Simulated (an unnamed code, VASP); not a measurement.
Si3Sn4: VASP beside the unnamed code

Contents of INCAR:

```
PREC = Accurate ; ENCUT = 500
EDIFF = 1E-6 ; ISMEAR = 0
SIGMA = 0.1 ; LREAL = False
LASPH = True ; NELM = 120
ALGO = Normal ; ISIF = 2
LWAVE = False ; LCHARG = True
GGA = PE ; LELF = True
LVHAR = True ; NBANDS = 43
GGA_COMPAT = False
```

File KPOINTS:

```
Automatic mesh
0
Gamma
  6 6 2
```

Contents of POSCAR:

```
Si3Sn4
1.0
    3.7598477196     -1.9953690497      0.0000000000
    3.7598477196      1.9953690497      0.0000000000
   -0.7951765140      0.0000000000     12.0949024708
Si Sn
3 4
Direct
    0.7828179258      0.7828179258      0.2861802402
    0.2171820742      0.2171820742      0.7138197598
    0.5000000000      0.5000000000      0.0000000000
    0.2045897179      0.2045897179      0.1207537109
    0.7954102821      0.7954102821      0.8792462891
    0.5234885255      0.5234885255      0.6207374204
    0.4765114745      0.4765114745      0.3792625796
```

Input for the unnamed code:

```yaml
crystal:
  lattice:
    - [3.7598477196, -1.9953690497, 0.0]
    - [3.7598477196, 1.9953690497, 0.0]
    - [-0.795176514, 0.0, 12.0949024708]
  atoms:
    - { symbol: Si, position: [0.7828179258, 0.7828179258, 0.2861802402] }
    - { symbol: Si, position: [0.2171820742, 0.2171820742, 0.7138197598] }
    - { symbol: Si, position: [0.5, 0.5, 0.0] }
    - { symbol: Sn, position: [0.2045897179, 0.2045897179, 0.1207537109] }
    - { symbol: Sn, position: [0.7954102821, 0.7954102821, 0.8792462891] }
    - { symbol: Sn, position: [0.5234885255, 0.5234885255, 0.6207374204] }
    - { symbol: Sn, position: [0.4765114745, 0.4765114745, 0.3792625796] }
basis:
  ecutwfc: 420
kpoints:
  mp_grid: { grid: [6, 6, 2] }
hamiltonian:
  xc: pbe
scf:
  occupations: { method: gaussian, width: 0.1 }
  lower_state_search: "off"
output:
  forces: true
  stress: true
  eigenvalues: true
```

Change from the starting cell: the structure that the rattled cell fell into.

Alike in both runs: task single point; functional PBE; k mesh 6 × 6 × 2; occupations gaussian, width 0.1 eV; no spin polarisation.

|  | VASP | unnamed code |
| --- | --- | --- |
| version | VASP 6.6.1 | unnamed code |
| potentials or method | VASP PAW PBE potentials, release 64 (Si, Sn_d), cutoff 500 eV | scalar-relativistic, plane waves, PAW |
| valence electrons in the cell | 68 | 68 |

The unnamed code gave:

| Item | Value |
| --- | --- |
| gap on the k mesh at the Fermi level (eV) | none |
| pressure (GPa) | 0.0 |
| traceless stress, the component that is largest in VASP (GPa) | -0.06 |
| rms of the force components (eV/Å) | 0.009 |

What did VASP give for the same quantities?

gap on the k mesh at the Fermi level (eV): none; pressure (GPa): 0.0; traceless stress, the component that is largest in VASP (GPa): -0.07; rms of the force components (eV/Å): 0.008.

Atom by atom the forces differ by 0.002 eV/Å (rms over components). A gap of «none» marks a metal or a gap that the smearing closes.

Cost of the runs:

|  | VASP | unnamed code |
| --- | --- | --- |
| wall time | not given | 12 s |
| run on | 1 core | 1 thread |
| processor | Intel Xeon 6975P-C (Granite Rapids) | Intel Xeon at 2.7 GHz |
| launch command | `mpirun -np 1 vasp_std > vasp.out` | `dft run input.yaml --threads 1 --pin off --max-ram 2560MiB --backend cpu --events-out ev --progress --plain --runs-dir out` |

Each run was timed once on a host shared with other jobs, which can slow it. A run may also have computed things that aren't shown. The unnamed code was a development build.
